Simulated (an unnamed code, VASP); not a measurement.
**B: VASP beside the unnamed code**

```
B
1.0
     3.57895    0.00000    0.00000
    -1.78947    3.09946    0.00000
     0.00000    0.00000    2.19405
B
3
Direct
  0.00000 0.00000 0.00000
  0.33333 0.66667 0.50000
  0.66667 0.33333 0.50000
```

Alike in both runs: task relaxation of cell and atoms; functional PBE; k mesh 6 × 6 × 8; occupations gaussian, width 0.1 eV; no spin polarisation.

|  | VASP | unnamed code |
| --- | --- | --- |
| version | VASP 6.6.1 | unnamed code |
| potentials or method | VASP PAW PBE potentials, release 64 (B_h), cutoff 1230 eV | scalar-relativistic, plane waves, PAW |
| valence electrons in the cell | 9 | 9 |

|  | VASP | unnamed code | unnamed code less VASP |
| --- | --- | --- | --- |
| gap on the k mesh at the Fermi level, each at its own relaxed structure (eV) | none | none | - |
| relaxed volume (Å³/atom) | 6.13 | 6.20 | +0.073 |
| relaxed length of the cell vector where the two differ most in proportion (Å) | 1.991 | 1.912 | -0.0787 |

A gap of «none» marks a metal or a gap that the smearing closes.

Noted on VASP's run: the volume moved by over 15 %.
